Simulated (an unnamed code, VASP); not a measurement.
## InP: VASP beside the unnamed code

File INCAR:

```
ALGO = Normal
EDIFF = 1E-6
EDIFFG = -0.04
ENCUT = 600
GGA = PE
IBRION = 2
ISIF = 3
ISMEAR = 0
LASPH = T
LCHARG = F
LREAL = F
LWAVE = F
NELM = 60
NSW = 90
PREC = Accurate
SIGMA = 0.1
```

KPOINTS

```
k-points
0
Gamma
  6 6 4
```

POSCAR

```
InP
1.0
    4.0055955600      0.0000000000      0.0000000000
   -2.0027977800      3.4689475100      0.0000000000
    0.0000000000      0.0000000000      5.3063672100
In P
2 2
Direct
    0.3333333300      0.6666666700      0.2500000000
    0.6666666700      0.3333333300      0.7500000000
    0.0000000000      0.0000000000      0.0000000000
    0.0000000000      0.0000000000      0.5000000000
```

Input for the unnamed code:

```yaml
crystal:
  lattice:
    - [4.00559556, 0.0, 0.0]
    - [-2.00279778, 3.46894751, 0.0]
    - [0.0, 0.0, 5.30636721]
  atoms:
    - { symbol: In, position: [0.33333333, 0.66666667, 0.25] }
    - { symbol: In, position: [0.66666667, 0.33333333, 0.75] }
    - { symbol: P, position: [0.0, 0.0, 0.0] }
    - { symbol: P, position: [0.0, 0.0, 0.5] }
basis:
  ecutwfc: 420
kpoints:
  mp_grid: { grid: [6, 6, 4] }
hamiltonian:
  xc: pbe
scf:
  occupations: { method: gaussian, width: 0.1 }
  lower_state_search: "off"
output:
  forces: true
  stress: true
  eigenvalues: true
relax:
  adjacent_minimum: "off"
  f_tol: 0.04
  max_steps: 70
  cell: { stress_tol: 0.4 }
```

Change from the starting cell: species swapped into the TePt type (P6_3/mmc, No. 194).

Alike in both runs: task relaxation of cell and atoms; functional PBE; k mesh 6 × 6 × 4; occupations gaussian, width 0.1 eV; no spin polarisation.

```csv
,VASP,unnamed code
version,VASP 6.6.1,unnamed code
potentials or method,"VASP PAW PBE potentials, release 64 (In_d, P), cutoff 600 eV","scalar-relativistic, plane waves, PAW"
valence electrons in the cell,36,36
```

The unnamed code gave:

- gap on the k mesh at the Fermi level, each at its own relaxed structure (eV): none
- relaxed volume (Å³/atom): 22.57
- relaxed length of the cell vector where the two differ most in proportion (Å): 4.228

Q: Which values does VASP return?

A: gap on the k mesh at the Fermi level, each at its own relaxed structure (eV): none; relaxed volume (Å³/atom): 22.62; relaxed length of the cell vector where the two differ most in proportion (Å): 4.233.

A gap of «none» marks a metal or a gap that the smearing closes.

Noted on VASP's run: the volume moved by over 15 %.

How long it took:

|  | VASP | unnamed code |
| --- | --- | --- |
| wall time | not given | 18 s |
| run on | 1 core | 1 thread |
| processor | Intel Xeon 8259CL | Arm Neoverse V1 |
| launch command | `mpirun -np 1 vasp_std > vasp.out` | `dft run input.yaml --threads 1 --pin off --max-ram 2560MiB --backend cpu --events-out ev --progress --plain --runs-dir out` |

Each run was timed once on a shared host, so it is rough. The unnamed code's time covers its whole relaxation, of 7 steps. The unnamed code was a development build. These times show the scale of the cost.
